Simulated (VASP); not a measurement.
# Mn (I4_1/amd) in VASP: relaxation of cell and atoms with LDA

Aim: the relaxation of cell and atoms of Mn with LDA.

Everything below comes from runs of VASP 6.6.1. Logs are shortened: lines on timing, memory, paths and dates and some standing lists are left out, and cuts for length are marked.

## 1. The cell of the first run

Symmetry: I4_1/amd, No. 141, tetragonal system. The conventional cell has a = 4.488 Å, b = 4.488 Å, c = 2.450 Å, α = 90.00°, β = 90.00°, γ = 90.00°. Mn (site symmetry -4m2) has 10 Mn at 2.33 to 2.90 Å within 3.1 Å.

## 2. Relaxation of cell and atoms, LDA

INCAR

```
SYSTEM = Mn
PREC = Accurate
ENCUT = 500
EDIFF = 1E-7
ISMEAR = -1
SIGMA = 0.1
LREAL = .FALSE.
LASPH = .TRUE.
NELM = 120
ALGO = Normal
ISIF = 3
LWAVE = .FALSE.
LCHARG = .FALSE.
IBRION = 2
NSW = 80
EDIFFG = -0.01
ISYM = 0
GGA_COMPAT = .FALSE.
NELMIN = 4
```

KPOINTS

```
regular mesh
0
G
  14 14 10
  0 0 0
```

POSCAR

```
Mn
1.0
   -2.2438589898      2.2438589898      1.2251470084
    2.2438589898     -2.2438589898      1.2251470084
    2.2438589898      2.2438589898     -1.2251470084
Mn
2
Direct
    0.0000000000      0.0000000000      0.0000000000
    0.7500000000      0.2500000000      0.5000000000
```

Potentials or basis: VASP PAW LDA potentials, release 64 (Mn_pv).

Launch:

```sh
$ cat potpaw_LDA.64/Mn_pv/POTCAR > POTCAR
$ mpirun -np 1 vasp_std > vasp.out
```

OUTCAR:

```text
SYSTEM = Mn
   PREC = Accurate
   ENCUT = 500
   EDIFF = 1E-7
   ISMEAR = -1
   LREAL = .FALSE.
   LASPH = .TRUE.
   NELM = 120
   ISIF = 3
   IBRION = 2
   NSW = 80
   EDIFFG = -0.01
   ISYM = 0
   NELMIN = 4

 ion  position               nearest neighbor table
   1  0.000  0.000  0.000-   2 2.33   2 2.33   2 2.33   2 2.33   2 2.90   2 2.90   2 2.90   2 2.90

   2  0.750  0.250  0.500-   1 2.33   1 2.33   1 2.33   1 2.33   1 2.90   1 2.90   1 2.90   1 2.90

IMPORTANT INFORMATION: All symmetrisations will be switched off!
NOSYMM: (Re-)initialisation of all symmetry stuff for point group C_1.

----------------------------------------------------------------------------------------

                                     Primitive cell

  volume of cell :      24.6740

  direct lattice vectors                    reciprocal lattice vectors
    -2.243858990  2.243858990  1.225147008     0.000000000  0.222830402  0.408114289
     2.243858990 -2.243858990  1.225147008     0.222830402  0.000000000  0.408114289
     2.243858990  2.243858990 -1.225147008     0.222830402  0.222830402  0.000000000

  length of vectors
     3.401586619  3.401586619  3.401586619     0.464984581  0.464984581  0.315129776

  position of ions in fractional coordinates (direct lattice)
     0.000000000  0.000000000  0.000000000
     0.750000000  0.250000000  0.500000000

  ion indices of the primitive-cell ions
   primitive index   ion index
                 1           1
                 2           2

----------------------------------------------------------------------------------------

 KPOINTS: regular mesh

Automatic generation of k-mesh.
 Grid dimensions read from file:
 generate k-points for:   14   14   10

 Generating k-lattice:

  Cartesian coordinates                     Fractional coordinates (reciprocal lattice)
     0.000000000  0.015916457  0.029151021     0.071428571  0.000000000 -0.000000000
     0.015916457  0.000000000  0.029151021     0.000000000  0.071428571 -0.000000000
     0.022283040  0.022283040  0.000000000     0.000000000  0.000000000  0.100000000

  Length of vectors
     0.033213184  0.033213184  0.031512978

  Shift w.r.t. Gamma in fractional coordinates (k-lattice)
     0.000000000  0.000000000  0.000000000

 -----------------------------------------------------------------------------
|                                                                             |
|           W    W    AA    RRRRR   N    N  II  N    N   GGGG   !!!           |
|           W    W   A  A   R    R  NN   N  II  NN   N  G    G  !!!           |
|           W    W  A    A  R    R  N N  N  II  N N  N  G       !!!           |
|           W WW W  AAAAAA  RRRRR   N  N N  II  N  N N  G  GGG   !            |
|           WW  WW  A    A  R   R   N   NN  II  N   NN  G    G                |
|           W    W  A    A  R    R  N    N  II  N    N   GGGG   !!!           |
[... 67 lines left out ...]
   NSW    =     80    number of steps for IOM
   IBRION =      2    ionic relax: 0-MD 1-quasi-New 2-CG
   NFREE  =      1    steps in history (QN), initial steepest desc. (CG)
   ISIF   =      3    stress and relaxation
   ISYM   =      0    0-nonsym 1-usesym 2-fastsym
   POTIM  = 0.5000    time-step for ionic-motion
   TEBEG  =    0.0;   TEEND  =   0.0 temperature during run
   PSTRESS=    0.0 pullay stress
   NELECT =      26.0000    total number of electrons
   NUPDOWN=      -1.0000    fix difference up-down
   EMIN   =  10.00;   EMAX   =-10.00  energy-range for DOS
   EFERMI =   0.00;   METHOD = LEGACY
   ISMEAR =    -1;   SIGMA  =   0.10  broadening in eV -4-tet -1-fermi 0-gaus
   EFERMI_NEDOS =   21; number of points for ismear=-14 and -15
   IALGO  =     38    algorithm
   IMIX   =      4    mixing-type and parameters
     AMIX     =   0.40;   BMIX     =  1.00
     AMIX_MAG =   1.60;   BMIX_MAG =  1.00
  volume/ion in A,a.u.               =      12.34        83.25
  Fermi-wavevector in a.u.,A,eV,Ry     =   1.665915  3.148123 37.759879  2.775273
  Thomas-Fermi vector in A             =   2.752202
   LORBIT       =      0    0 simple, 1 ext, 2 COOP (PROOUT), +10 PAW based schemes
   GGA     = CA    functional components
   LHFCALC =     F    Hartree Fock is set to
   AEXX    =    0.0000 exact exchange contribution
   IVDW    =     0    specifies the selected vdW correction
   LEPSILON=     F    determine dielectric tensor
   LRPA    =     F    only Hartree local field effects (RPA)
 conjugate gradient relaxation of ions
 non-spin polarized calculation
  energy-cutoff  :      500.00
  volume of cell :       24.67
 maximum number of plane-waves:       652
 NGX is ok and might be reduce to    28
   NGX = 13   NGY = 13   NGZ = 13

--------------------------------------- Ionic step        1  -------------------------------------------

 number of electron      25.9999986 magnetization

 Free energy of the ion-electron system (eV)
  ---------------------------------------------------
  ext. energy  EPLUGINS =         0.00000000
  ---------------------------------------------------
  free energy    TOTEN  =       -18.74756165 eV

  energy without entropy =      -18.60658629  energy(sigma->0) =      -18.67707397

 E-fermi :   8.7174     XC(G=0): -13.4676

 val. band max:        8.7162278227   @ k =  -0.4286  -0.2143   0.4000
 cond. band min:       8.7181265282   @ k =   0.5000  -0.2143   0.4000
 fundamental gap:      0.0018987055
 Fermi energy:         8.7173533335

 k-point     1 :       0.0000    0.0000    0.0000
  band No.  band energies     occupation
      1     -39.2304      2.00000
      2     -39.2303      2.00000
      3     -38.6832      2.00000
      4     -38.6741      2.00000
      5     -38.6104      2.00000
      6     -38.6104      2.00000
[... 572 lines left out ...]
  FREE ENERGIE OF THE ION-ELECTRON SYSTEM (eV)
  ---------------------------------------------------
  free  energy   TOTEN  =       -19.0396199645 eV

  energy  without entropy=      -18.9197940182  energy(sigma->0) =      -18.97970699

[... ionic steps 4 to 7 ...]

--------------------------------------- Ionic step        8  -------------------------------------------

 number of electron      26.0000000 magnetization

------------------------ aborting loop because EDIFF is reached ----------------------------------------
[... 67 lines left out ...]
--------------------------------------- Ionic step       10  -------------------------------------------

 number of electron      26.0000001 magnetization

 Free energy of the ion-electron system (eV)
  ---------------------------------------------------
  ext. energy  EPLUGINS =         0.00000000
  ---------------------------------------------------
  free energy    TOTEN  =       -19.04459196 eV

  energy without entropy =      -18.92891394  energy(sigma->0) =      -18.98675295

 E-fermi :  10.5763     XC(G=0): -14.2505

 val. band max:       10.5753168598   @ k =   0.0714   0.0000   0.5000
 cond. band min:      10.5770621253   @ k =   0.5000   0.2857   0.4000
 fundamental gap:      0.0017452655
 Fermi energy:        10.5763212849

 k-point     1 :       0.0000    0.0000    0.0000
  band No.  band energies     occupation
      1     -37.6195      2.00000
      2     -37.6189      2.00000
      3     -36.7829      2.00000
      4     -36.7730      2.00000
      5     -36.7425      2.00000
      6     -36.7424      2.00000
[... 500 lines left out ...]
  FREE ENERGIE OF THE ION-ELECTRON SYSTEM (eV)
  ---------------------------------------------------
  free  energy   TOTEN  =       -19.0445919631 eV

  energy  without entropy=      -18.9289139439  energy(sigma->0) =      -18.98675295

 reached required accuracy - stopping structural energy minimisation
```

CONTCAR:

```text
Mn
   1.00000000000000
    -2.1650596630515793    2.1648816529048740    1.1530191101129235
     2.1648813790973946   -2.1650598632350131    1.1530189680379019
     2.1656185848614968    2.1656187898407446   -1.1533480250622599
  Mn
     2
Direct
     0.0000807443740839    0.9999189252041988    0.9999999985987552
     0.7499192556259160    0.2500810747958012    0.5000000014012448

  0.00000000E+00  0.00000000E+00  0.00000000E+00
  0.00000000E+00  0.00000000E+00  0.00000000E+00
```

It took 26 min on 1 thread of Intel Xeon 6975P-C (Granite Rapids), shared host; peak memory 0.46 GiB.

Results:

```
Free energy                           : -19.0446 eV
Relaxed volume                        : 10.81 Å³/atom
Relaxed cell                          : a = 3.272 Å, b = 3.272 Å, c = 3.273 Å, α = 97.14°, β = 97.14°, γ = 138.73°
Space group after relaxing (to 0.1 Å) : I4_1/amd (No. 141)
Energy gained by relaxing             : 148.5 meV/atom
Ionic steps                           : 10
Pressure after relaxing               : 0.0 GPa
Largest force after relaxing          : 0.004 eV/Å
Band gap on the k mesh                : zero (bands 13 and 14 overlap by 1.11 eV)
```

Forces in eV/Å, atoms in the order of the input:
```
Mn  -0.003  0.003  0.000
Mn   0.003 -0.003  0.000
```

The path:
| step | energy change (eV) | largest force (eV/Å) | pressure (GPa) | volume (Å³) |
| --- | --- | --- | --- | --- |
| 1 | 0.0000 | 0.0025 | -27.36 | 24.67 |
| 2 | 0.4896 | 0.0094 | 79.54 | 17.89 |
| 3 | -0.2921 | 0.0049 | -1.83 | 21.77 |
| 4 | -0.2929 | 0.0050 | -0.31 | 21.66 |
| 5 | -0.2929 | 0.0051 | 0.46 | 21.60 |
| 6 | -0.2962 | 0.0043 | 0.49 | 21.59 |
| 7 | -0.2969 | 0.0036 | 0.59 | 21.58 |
| 8 | -0.2969 | 0.0036 | 0.59 | 21.58 |
| 9 | -0.2968 | 0.0036 | -1.02 | 21.70 |
| 10 | -0.2970 | 0.0037 | -0.03 | 21.62 |

Final structure:
```yaml
crystal:
  lattice:
    - [-2.16506, 2.16488, 1.15302]
    - [2.16488, -2.16506, 1.15302]
    - [2.16562, 2.16562, -1.15335]
  atoms:
    - { symbol: Mn, position: [0.00008, 0.99992, 0.00000] }
    - { symbol: Mn, position: [0.74992, 0.25008, 0.50000] }
```

Levels at points of the mesh, in eV from the Fermi level:
```
           k point  band 11  band 12  band 13  band 14  band 15  band 16
(0.00, 0.00, 0.00)    -2.59     0.45     0.45     0.48     0.48     1.77
(0.50, 0.00, 0.00)    -1.09    -0.97    -0.25     0.50     1.41     1.44
(0.00, 0.50, 0.00)    -1.09    -0.97    -0.25     0.50     1.41     1.44
(0.50, 0.50, 0.00)    -1.75    -1.74     0.04     0.05     1.05     1.05
(0.00, 0.00, 0.50)    -1.74    -1.74     0.04     0.04     1.05     1.05
(0.50, 0.00, 0.50)    -1.10    -0.97    -0.25     0.50     1.41     1.44
(0.00, 0.50, 0.50)    -1.10    -0.97    -0.25     0.50     1.41     1.44
(0.50, 0.50, 0.50)    -0.75    -0.75    -0.17    -0.17     0.68     0.68
```

Caveat: the run has no spin polarisation. Spin polarisation is off, so any magnetic state and its effect on volume and gap are missing.
